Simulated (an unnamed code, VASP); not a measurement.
**BaO: VASP beside the unnamed code**

INCAR

```
SYSTEM = BaO
  PREC = Accurate
  ENCUT = 600
  EDIFF = 1E-6
  ISMEAR = -1
  SIGMA = 0.02
  LREAL = .FALSE.
  LASPH = .TRUE.
  NELM = 120
  ALGO = Normal
  ISIF = 2
  LWAVE = .FALSE.
  LCHARG = .TRUE.
  GGA = CA
  LELF = .TRUE.
  LVHAR = .TRUE.
  NBANDS = 15
  GGA_COMPAT = .FALSE.
```

File KPOINTS:

```
regular mesh
0
G
  8 8 8
  0 0 0
```

The input POSCAR:

```
BaO
1.0
    0.0000000000      2.7591362797      2.7591362797
    2.7591362797      0.0000000000      2.7591362797
    2.7591362797      2.7591362797      0.0000000000
Ba O
1 1
Direct
    0.0000000000      0.0000000000      0.0000000000
    0.5000000000      0.5000000000      0.5000000000
```

Input for the unnamed code:

```yaml
crystal:
  lattice:
    - [0.0, 2.7591362797, 2.7591362797]
    - [2.7591362797, 0.0, 2.7591362797]
    - [2.7591362797, 2.7591362797, 0.0]
  atoms:
    - { symbol: Ba, position: [0.0, 0.0, 0.0] }
    - { symbol: O, position: [0.5, 0.5, 0.5] }
kpoints:
  mp_grid: { grid: [8, 8, 8] }
  band_path:
    path:
      - [0.0, 0.0, 0.0]
      - [0.5, 0.0, 0.5]
      - [0.625, 0.25, 0.625]
      - [0.375, 0.375, 0.75]
      - [0.0, 0.0, 0.0]
      - [0.5, 0.5, 0.5]
      - [0.5, 0.25, 0.75]
      - [0.5, 0.0, 0.5]
    npoints: 5
scf:
  occupations: { method: fermi_dirac, width: 0.02 }
hamiltonian:
  xc: lda
  pseudopotentials: { kind: all_electron, lapw: { basis_error: 0.0005 } }
output:
  forces: true
  stress: true
  eigenvalues: true
```

Change from the starting cell: volume scaled by 1.01.

Alike in both runs: task single point; functional LDA; k mesh 8 × 8 × 8; occupations fermi-dirac, width 0.02 eV; no spin polarisation.

|  | VASP | unnamed code |
| --- | --- | --- |
| version | VASP 6.6.1 | unnamed code |
| potentials or method | VASP PAW LDA potentials, release 64 (Ba_sv, O), cutoff 600 eV | all-electron LAPW, scalar-relativistic |

VASP gave:

| Item | Value |
| --- | --- |
| gap on the k mesh at the Fermi level (eV) | 1.78 |
| pressure (GPa) | -1.8 |

Question: Estimate the unnamed code's values.

Answer: gap on the k mesh at the Fermi level (eV): 1.86; pressure (GPa): -3.6.

LDA's correlation is that of Perdew and Zunger in VASP and of Perdew and Wang (1992) in the unnamed code. The unnamed code ran all-electron here, and VASP with PAW potentials.

Neither program's run includes spin-orbit coupling.

How long it took:

- unnamed code: 7.4 s of wall time on 1 thread of an Intel Xeon Platinum 8488C (Sapphire Rapids), started by `dft run input.yaml --threads 1 --pin off --max-ram 3072MiB --backend cpu --events-out ev --progress --plain --runs-dir out`.

Each time is that of a single run on a shared host, so it is rough. A time includes anything else that the run computed. The unnamed code was a development build. These times show the scale of the cost.
